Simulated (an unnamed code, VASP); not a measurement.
**Ru in VASP and in the unnamed code**

```
Ru
1.0
     0.00000    2.58183    2.58183
     2.58183    0.00000    2.58183
     2.58183    2.58183    0.00000
Ru
2
Direct
  0.87500 0.87500 0.87500
  0.12500 0.12500 0.12500
```

Alike in both runs: task relaxation of cell and atoms; functional PBE; k mesh 14 × 14 × 14; occupations fermi-dirac, width 0.05 eV; no spin polarisation.

|  | VASP | unnamed code |
| --- | --- | --- |
| version | VASP 6.6.1 | unnamed code |
| potentials or method | VASP PAW PBE potentials, release 64 (Ru_pv) | PAW with the unnamed code's default frozen-core files, scalar-relativistic |
| plane-wave cutoff (eV) | 600 | 420 |
| valence electrons in the cell | 28 | 32 |

VASP gave:

* relaxed volume (Å³/atom): 20.32
* relaxed cell length with the largest relative difference (Å): 3.859

**Question.** Which values does the unnamed code return?

**Answer.** Relaxed volume (Å³/atom): 20.28; relaxed cell length with the largest relative difference (Å): 3.857.

VASP's potentials hold 28 valence electrons a cell and the unnamed code's 32, so a difference there can come from the potentials and not from the codes.

Noted on VASP's run: the volume moved by over 15 %.

How long it took:

|  | VASP | unnamed code |
| --- | --- | --- |
| wall time | not given | 16 s |
| run on | 1 core | 1 thread |
| processor | AMD EPYC 9R45 (Zen 5) | Intel Xeon Platinum 8488C (Sapphire Rapids) |
| launch command | `mpirun -np 1 vasp_std > vasp.out` | `dft run input.yaml --threads 1 --pin off --max-ram 2048MiB --backend cpu --events-out ev --progress --plain --runs-dir out` |

Each time is that of a single run on a host shared with other jobs, which can slow it. The unnamed code's time covers its whole relaxation, of 7 steps. The unnamed code was a development build.
